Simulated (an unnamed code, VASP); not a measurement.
# One calculation of GaN, two programs

```
Ga N
1.0
    -0.48837    2.03766    2.03766
     2.03766   -0.48837    2.03766
     2.03766    2.03766   -0.48837
Ga N
1 1
Direct
  0.00000 0.00000 0.00000
  0.75000 0.75000 0.75000
```

Alike in both runs: task single point; functional r2SCAN; k mesh 12 × 12 × 12; occupations gaussian, width 0.05 eV; no spin polarisation.

|  | VASP | unnamed code |
| --- | --- | --- |
| version | VASP 6.6.1 | unnamed code |
| potentials or method | VASP PAW PBE potentials, release 64 (Ga_d, N), cutoff 520 eV | scalar-relativistic, plane waves, PAW |
| valence electrons in the cell | 18 | 18 |

```csv
,VASP,unnamed code,unnamed code less VASP
gap on the k mesh at the Fermi level (eV),0.68,0.69,+0.007
least direct gap on the mesh (eV),0.68,0.69,+0.007
rms of the force components (eV/Å),6.951,6.946,-0.0050
```

VASP's potentials were made for PBE, not for r2SCAN. Atom by atom the forces differ by 0.005 eV/Å (rms over components). The functional is the same, so the differences come from potentials, cutoffs and numerics.

Cost of the runs:

|  | VASP | unnamed code |
| --- | --- | --- |
| wall time | not given | 26 s |
| run on | 1 core | 1 thread |
| processor | Intel Xeon Platinum 8559C (Emerald Rapids) | Intel Xeon at 2.5 GHz (Skylake/Cascade Lake) |
| launch command | `mpirun -np 1 vasp_std > vasp.out` | `dft run input.yaml --threads 1 --pin off --max-ram 2560MiB --backend cpu --events-out ev --progress --plain --runs-dir out` |

Each time is that of a single run on a host shared with other jobs, which can slow it. A time includes anything else that the run computed. The unnamed code was a development build. These times show the scale of the cost.
